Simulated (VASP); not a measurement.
# BN (Cmc2_1) in VASP: single point with r2SCAN

Aim: the single point of BN with r2SCAN.

Everything below comes from runs of VASP 6.6.1. Logs are shortened: lines on timing, memory, paths and dates and some standing lists are left out, and cuts for length are marked.

### 1 The cell of the first run

The structure is orthorhombic, space group Cmc2_1 (No. 36). Conventional cell: a = 2.661 Å, b = 4.406 Å, c = 4.208 Å, α = 90.00°, β = 90.00°, γ = 90.00°. B (site symmetry m) has 4 N at 1.56 to 1.61 Å within 2.1 Å. Within 2.1 Å of N (site symmetry m) lie 4 B at 1.56 to 1.61 Å.

### 2 Single point, r2SCAN (uniaxial x strain +4.6%)

POSCAR reads:

```
BN
1.0
    2.6609717014      0.0000000000      0.0000000000
   -1.3304858507      2.2031253271      0.0000000000
    0.0000000000      0.0000000000      4.2078153363
B N
2 2
Direct
    0.3343169296      0.6686338592      0.0002922596
    0.6656830704      0.3313661408      0.5002922596
    0.3316333579      0.6632667157      0.3747077404
    0.6683666421      0.3367332843      0.8747077404
```

INCAR.step1 reads:

```
SYSTEM = BN
PREC = Accurate
ENCUT = 1460
ISMEAR = 0
SIGMA = 0.01
LREAL = .False.
LASPH = .True.
NELM = 120
NBANDS = 16
GGA = PE
ALGO = Normal
EDIFF = 1E-5
LWAVE = .True.
LCHARG = .False.
GGA_COMPAT = .False.
```

INCAR.step2 reads:

```
SYSTEM = BN
PREC = Accurate
ENCUT = 1460
EDIFF = 1E-6
ISMEAR = 0
SIGMA = 0.01
LREAL = .False.
LASPH = .True.
NELM = 120
ALGO = Normal
ISIF = 2
LWAVE = .False.
LCHARG = .True.
METAGGA = R2SCAN
LMIXTAU = .True.
LELF = .True.
LVHAR = .True.
NBANDS = 16
ISTART = 1
GGA_COMPAT = .False.
```

KPOINTS reads:

```
Automatic mesh
0
Gamma
  12 12 6
  0 0 0
```

Potentials or basis: VASP PAW PBE potentials, release 64 (B_h, N_h).

On the command line:

```sh
$ cat potpaw_PBE.64/B_h/POTCAR potpaw_PBE.64/N_h/POTCAR > POTCAR
$ cp INCAR.step1 INCAR
$ mpirun -np 1 vasp_std > vasp.out
$ cp INCAR.step2 INCAR
$ mpirun -np 1 vasp_std > vasp.out
```

OUTCAR:

```text
SYSTEM = BN
   PREC = Accurate
   ENCUT = 1460
   EDIFF = 1E-6
   ISMEAR = 0
   LREAL = .False.
   LASPH = .True.
   NELM = 120
   ISIF = 2
   METAGGA = R2SCAN
   ISTART = 1

 ion  position               nearest neighbor table
   1  0.334  0.669  0.000-
   2  0.666  0.331  0.500-
   3  0.332  0.663  0.375-
   4  0.668  0.337  0.875-

  Warning from LATTYP: Monoclinic adjustment (A1->A3, A2->A1, A3->A2)!
  LATTYP: Found a base centered orthorhombic cell.
 ALAT       =     2.6609717014
 B/A-ratio  =     1.6558803132
 C/A-ratio  =     1.5813078110

  Lattice vectors:

 A1 = (   1.3304858507,  -2.2031253271,   0.0000000000)
 A2 = (   1.3304858507,   2.2031253271,   0.0000000000)
 A3 = (   0.0000000000,   0.0000000000,   4.2078153363)

Analysis of symmetry for initial positions (statically):
=====================================================================
 Subroutine PRICEL returns:
 Original cell was already a primitive cell.

 Routine SETGRP: Setting up the symmetry group for a
 base centered orthorhombic supercell.

 Subroutine GETGRP returns: Found  4 space group operations
 (whereof  2 operations were pure point group operations)
 out of a pool of  8 trial point group operations.

The static configuration has the point symmetry C_1h.
 The point group associated with its full space group is C_2v.

Analysis of symmetry for dynamics (positions and initial velocities):
=====================================================================
 Subroutine PRICEL returns:
 Original cell was already a primitive cell.

 Routine SETGRP: Setting up the symmetry group for a
 base centered orthorhombic supercell.

 Subroutine GETGRP returns: Found  4 space group operations
 (whereof  2 operations were pure point group operations)
 out of a pool of  8 trial point group operations.

The dynamic configuration has the point symmetry C_1h.
 The point group associated with its full space group is C_2v.

 Subroutine INISYM returns: Found  4 space group operations
 (whereof  2 operations are pure point group operations),
 and found     1 'primitive' translations

----------------------------------------------------------------------------------------

                                     Primitive cell

  volume of cell :      24.6681

  direct lattice vectors                    reciprocal lattice vectors
     2.660971701  0.000000000  0.000000000     0.375802568  0.226950321  0.000000000
    -1.330485851  2.203125327  0.000000000     0.000000000  0.453900642  0.000000000
     0.000000000  0.000000000  4.207815336     0.000000000  0.000000000  0.237653015

  length of vectors
     2.660971701  2.573704296  4.207815336     0.439014827  0.453900642  0.237653015

  position of ions in fractional coordinates (direct lattice)
     0.334316930  0.668633859  0.000292260
     0.665683070  0.331366141  0.500292260
     0.331633358  0.663266716  0.374707740
     0.668366642  0.336733284  0.874707740

  ion indices of the primitive-cell ions
   primitive index   ion index
                 1           1
                 2           2
                 3           3
                 4           4

----------------------------------------------------------------------------------------

 KPOINTS: Automatic mesh

Automatic generation of k-mesh.
 Grid dimensions read from file:
 generate k-points for:   12   12    6

 Generating k-lattice:

  Cartesian coordinates                     Fractional coordinates (reciprocal lattice)
     0.031316881  0.018912527  0.000000000     0.083333333  0.000000000  0.000000000
     0.000000000  0.037825053  0.000000000     0.000000000  0.083333333  0.000000000
     0.000000000  0.000000000  0.039608836     0.000000000  0.000000000  0.166666667

  Length of vectors
     0.036584569  0.037825053  0.039608836

  Shift w.r.t. Gamma in fractional coordinates (k-lattice)
     0.000000000  0.000000000  0.000000000

 Subroutine IBZKPT returns following result:
 ===========================================

 Found    172 irreducible k-points:

 Following reciprocal coordinates:
            Coordinates               Weight
  0.000000  0.000000  0.000000      1.000000
  0.083333  0.000000  0.000000      4.000000
  0.166667  0.000000  0.000000      4.000000
  0.250000  0.000000  0.000000      4.000000
  0.333333  0.000000  0.000000      4.000000
  0.416667  0.000000  0.000000      4.000000
[... 16 lines left out ...]
  0.333333  0.166667  0.000000      4.000000
  0.416667  0.166667  0.000000      4.000000
 [... further k-points ...]
   k-points           NKPTS =    172   k-points in BZ     NKDIM =    172   number of bands    NBANDS=     16
   number of dos      NEDOS =    301   number of ions     NIONS =      4
   total plane-waves  NPLWV =  62208
   dimension x,y,z NGX =    36 NGY =   32 NGZ =   54
   dimension x,y,z NGXF=    72 NGYF=   64 NGZF=  108
   ions per type =               2   2
   NGX,Y,Z   is equivalent  to a cutoff of  22.49, 20.67, 21.33 a.u.
   NGXF,Y,Z  is equivalent  to a cutoff of  44.98, 41.34, 42.67 a.u.
 SYSTEM =  BN
   PREC   = accura    normal or accurate (medium, high low for compatibility)
   ISTART =      1    job   : 0-new  1-cont  2-samecut
   ICHARG =      0    charge: 1-file 2-atom 10-const
   ISPIN  =      1    spin polarized calculation?
   LNONCOLLINEAR =      F non collinear calculations
   LSORBIT =      F    spin-orbit coupling
   LASPH  =      T    aspherical Exc in radial PAW
   ENCUT  = 1460.0 eV 107.31 Ry   10.36 a.u.   8.29  8.02 13.11*2*pi/ulx,y,z
   NELM   =    120;   NELMIN=  2; NELMDL=  0     # of ELM steps
   EDIFF  = 0.1E-05   stopping-criterion for ELM
   LREAL  =      F    real-space projection
   EDIFFG = 0.1E-04   stopping-criterion for IOM
   NSW    =      0    number of steps for IOM
   IBRION =     -1    ionic relax: 0-MD 1-quasi-New 2-CG
   NFREE  =      0    steps in history (QN), initial steepest desc. (CG)
   ISIF   =      2    stress and relaxation
   ISYM   =      2    0-nonsym 1-usesym 2-fastsym
   POTIM  = 0.5000    time-step for ionic-motion
   TEBEG  =    0.0;   TEEND  =   0.0 temperature during run
   PSTRESS=    0.0 pullay stress
   NELECT =      16.0000    total number of electrons
   NUPDOWN=      -1.0000    fix difference up-down
   EMIN   =  10.00;   EMAX   =-10.00  energy-range for DOS
   EFERMI =   0.00;   METHOD = LEGACY
   ISMEAR =     0;   SIGMA  =   0.01  broadening in eV -4-tet -1-fermi 0-gaus
   EFERMI_NEDOS =   21; number of points for ismear=-14 and -15
   IALGO  =     38    algorithm
   IMIX   =      4    mixing-type and parameters
     AMIX     =   0.40;   BMIX     =  1.00
     AMIX_MAG =   1.60;   BMIX_MAG =  1.00
  volume/ion in A,a.u.               =       6.17        41.62
  Fermi-wavevector in a.u.,A,eV,Ry     =   1.417107  2.677945 27.323132  2.008194
  Thomas-Fermi vector in A             =   2.538372
   LORBIT       =      0    0 simple, 1 ext, 2 COOP (PROOUT), +10 PAW based schemes
   METAGGA = R2SCAN    functional components
   LHFCALC =     F    Hartree Fock is set to
   AEXX    =    0.0000 exact exchange contribution
   IVDW    =     0    specifies the selected vdW correction
   LEPSILON=     F    determine dielectric tensor
   LRPA    =     F    only Hartree local field effects (RPA)
 non-spin polarized calculation
 Gauss-broadening in eV      SIGMA  =   0.01
  energy-cutoff  :     1460.00
  volume of cell :       24.67
 maximum number of plane-waves:      3156
 NGX is ok and might be reduce to    36

 number of electron      16.0000000 magnetization

 Free energy of the ion-electron system (eV)
  ---------------------------------------------------
  ext. energy  EPLUGINS =         0.00000000
  ---------------------------------------------------
  free energy    TOTEN  =       -38.19168238 eV

  energy without entropy =      -38.19168238  energy(sigma->0) =      -38.19168238

 E-fermi :   8.7187     XC(G=0): -13.5139

 val. band max:        8.5903138591   @ k =   0.0000   0.0000   0.0000
 cond. band min:      14.3320863479   @ k =   0.3333   0.3333   0.0000
 fundamental gap:      5.7417724888
 Fermi energy:         8.7187101875

 k-point     1 :       0.0000    0.0000    0.0000
  band No.  band energies     occupation
      1     -12.4819      2.00000
      2      -8.2596      2.00000
      3      -2.3699      2.00000
      4       6.0511      2.00000
      5       6.3328      2.00000
      6       8.2678      2.00000
[... 8 lines left out ...]
     15      21.4803      0.00000
     16      25.6128      0.00000

 k-point     2 :       0.0833    0.0000    0.0000
  band No.  band energies     occupation
      1     -12.3372      2.00000
      2      -8.1546      2.00000
      3      -2.2263      2.00000
      4       5.3964      2.00000
      5       6.0216      2.00000
      6       7.8206      2.00000
[... 8 lines left out ...]
     15      21.7561      0.00000
     16      25.3404      0.00000

 k-point     3 :       0.1667    0.0000    0.0000
  band No.  band energies     occupation
      1     -11.9086      2.00000
      2      -7.8577      2.00000
      3      -1.8017      2.00000
      4       3.7321      2.00000
      5       5.4085      2.00000
      6       6.4073      2.00000
[... 8 lines left out ...]
     15      22.7840      0.00000
     16      24.4891      0.00000

 k-point     4 :       0.2500    0.0000    0.0000
  band No.  band energies     occupation
      1     -11.2159      2.00000
      2      -7.4381      2.00000
      3      -1.1179      2.00000
      4       1.8014      2.00000
      5       4.6427      2.00000
      6       4.7299      2.00000
[... 8 lines left out ...]
     15      24.0203      0.00000
     16      24.3823      0.00000
[... 324 lines left out ...]
 k-point    22 :       0.2500    0.1667    0.0000
  band No.  band energies     occupation
      1      -9.8287      2.00000
      2      -6.8501      2.00000
      3       0.1854      2.00000
      4       0.3965      2.00000
      5       1.8114      2.00000
      6       3.5658      2.00000
[... 8 lines left out ...]
     15      24.7188      0.00000
     16      25.3562      0.00000

 k-point    23 :       0.3333    0.1667    0.0000
  band No.  band energies     occupation
      1      -8.8678      2.00000
      2      -6.8974      2.00000
      3      -0.5520      2.00000
      4       1.0796      2.00000
      5       1.3866      2.00000
      6       2.5395      2.00000
[... 8 lines left out ...]
     15      24.4635      0.00000
     16      25.5986      0.00000

 k-point    24 :       0.4167    0.1667    0.0000
  band No.  band energies     occupation
      1      -8.3611      2.00000
      2      -7.1195      2.00000
      3      -0.8011      2.00000
      4       1.1127      2.00000
      5       1.7564      2.00000
      6       2.1059      2.00000
[... 8 lines left out ...]
     15      24.9026      0.00000
     16      26.1173      0.00000

 [... further k-points ...]

------------------------ aborting loop because EDIFF is reached ----------------------------------------

  FORCE on cell =-STRESS in cart. coord.  units (eV):
  Direction    XX          YY          ZZ          XY          YZ          ZX
  --------------------------------------------------------------------------------------
  -------------------------------------------------------------------------------------
  Total       -5.9797382     -0.9118448     -0.4615637      0.0000000      0.0000000      0.0000000
  in kB     -388.3797890    -59.2236805    -29.9782363      0.0000000      0.0000000      0.0000000
  external PRESSURE =    -159.1939019 kB  Pullay stress =       0.0000000 kB

 VOLUME and BASIS-vectors are now :
 -----------------------------------------------------------------------------
  energy-cutoff  :     1460.00
  volume of cell :       24.67
      direct lattice vectors                 reciprocal lattice vectors
     2.660971701  0.000000000  0.000000000     0.375802568  0.226950321  0.000000000
    -1.330485851  2.203125327  0.000000000     0.000000000  0.453900642  0.000000000
     0.000000000  0.000000000  4.207815336     0.000000000  0.000000000  0.237653015

 POSITION                                       TOTAL-FORCE (eV/Angst)
 -----------------------------------------------------------------------------------
      0.00000      1.47308      0.00123         0.000000     -0.001077      0.001082
      1.33049      0.73004      2.10514         0.000000      0.001077      0.001082
      0.00000      1.46126      1.57670         0.000000     -0.000817     -0.001082
      1.33049      0.74187      3.68061         0.000000      0.000817     -0.001082
 -----------------------------------------------------------------------------------
    total drift:                               -0.000000     -0.000000      0.006893

  FREE ENERGIE OF THE ION-ELECTRON SYSTEM (eV)
  ---------------------------------------------------
  free  energy   TOTEN  =       -38.1916823754 eV

  energy  without entropy=      -38.1916823754  energy(sigma->0) =      -38.19168238
```

It took 6.1 min on 1 thread of Intel Xeon 6975P-C (Granite Rapids), shared host; peak memory 0.44 GiB.

What came out:

| Quantity | Value |
| --- | --- |
| Free energy | -38.1917 eV |
| Pressure | -15.9 GPa |
| Band gap on the k mesh | 5.74 eV (least direct gap 8.21 eV) |

Stress tensor (GPa, compression positive):
```
-38.84   0.00   0.00
  0.00  -5.92   0.00
  0.00   0.00  -3.00
```

Caveat: the cell differs from its parent crystal (uniaxial x strain +4.6%); the stress differs along the axes, from -39 to -3 GPa; the structure was generated, so it needn't be the stable form of BN; the PAW data sets were made with another functional, which shifts forces and pressure a little.
